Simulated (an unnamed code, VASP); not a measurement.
One calculation of ZnBrF, two programs

File POSCAR:

```
ZnBrF
1.0
    3.4791894028      0.0000000000      0.0000000000
   -1.7395947014      3.0130664074      0.0000000000
    0.0000000000      0.0000000000     28.5939098752
Zn F Br
1 1 1
Direct
    0.0000000000      0.0000000000      0.3227560386
    0.3333333333      0.6666666667      0.3527449043
    0.6666666667      0.3333333333      0.2687560726
```

File INCAR.step1:

```
PREC = Accurate ; ENCUT = 520
ISMEAR = 0 ; SIGMA = 0.01
LREAL = F ; LASPH = T
NELM = 60 ; LDIPOL = T
IDIPOL = 3 ; DIPOL = 0.5 0.5 0.315
NBANDS = 20 ; GGA = PE
ALGO = Normal ; EDIFF = 1E-4
LWAVE = T ; LCHARG = F
```

File INCAR.step2:

```
PREC = Accurate ; ENCUT = 520
EDIFF = 1E-6 ; ISMEAR = 0
SIGMA = 0.01 ; LREAL = F
LASPH = T ; NELM = 60
ALGO = Normal ; ISIF = 2
LWAVE = F ; LCHARG = F
LDIPOL = T ; IDIPOL = 3
DIPOL = 0.5 0.5 0.315 ; METAGGA = R2SCAN
LMIXTAU = T ; NBANDS = 20
ISTART = 1
```

KPOINTS

```
regular mesh
0
Gamma
  12 12 1
```

Input for the unnamed code:

```yaml
crystal:
  lattice:
    - [3.4791894028, 0.0, 0.0]
    - [-1.7395947014, 3.0130664074, 0.0]
    - [0.0, 0.0, 28.5939098752]
  atoms:
    - { symbol: Zn, position: [0.0, 0.0, 0.3227560386] }
    - { symbol: F, position: [0.3333333333, 0.6666666667, 0.3527449043] }
    - { symbol: Br, position: [0.6666666667, 0.3333333333, 0.2687560726] }
  periodic: [true, true, false]
kpoints:
  mp_grid: { grid: [12, 12, 1] }
  band_path:
    path: [[0.0, 0.0, 0.0], [0.5, 0.0, 0.0], [0.3333333333, 0.3333333333, 0.0]]
    npoints: 1
hamiltonian:
  xc: r2scan
scf:
  occupations: { method: fixed }
  n_extra_bands: 4
output:
  forces: true
  stress: true
  eigenvalues: true
```

Alike in both runs: task single point; functional r2SCAN; k mesh 12 × 12 × 1; no spin polarisation.

```csv
,VASP,unnamed code
version,VASP 6.6.1,unnamed code
potentials or method,"VASP PAW PBE potentials, release 64 (Zn, F, Br)","plane waves, PAW"
plane-wave cutoff (eV),520,500
occupations,"gaussian, width 0.01 eV",fixed
valence electrons in the cell,26,26
```

The unnamed code gave:

| Quantity | Value |
| --- | --- |
| gap on the k mesh at the Fermi level (eV) | 2.94 |
| rms of the force components (eV/Å) | 0.001 |

What did VASP give for the same quantities?

gap on the k mesh at the Fermi level (eV): 2.92; rms of the force components (eV/Å): 0.011.

VASP's potentials were made for PBE, not for r2SCAN. Atom by atom the forces differ by 0.012 eV/Å (rms over components).

Run times:

- unnamed code: 8.6 s of wall time on 4 threads of an Arm Neoverse V2, started by `dft run input.yaml --threads 4 --pin off --max-ram 5529MiB --backend cpu --events-out ev --progress --plain --runs-dir out`.

Each run was timed once on a host shared with other jobs, which can slow it. A time includes anything else that the run computed. The unnamed code was a development build. These times show the scale of the cost.
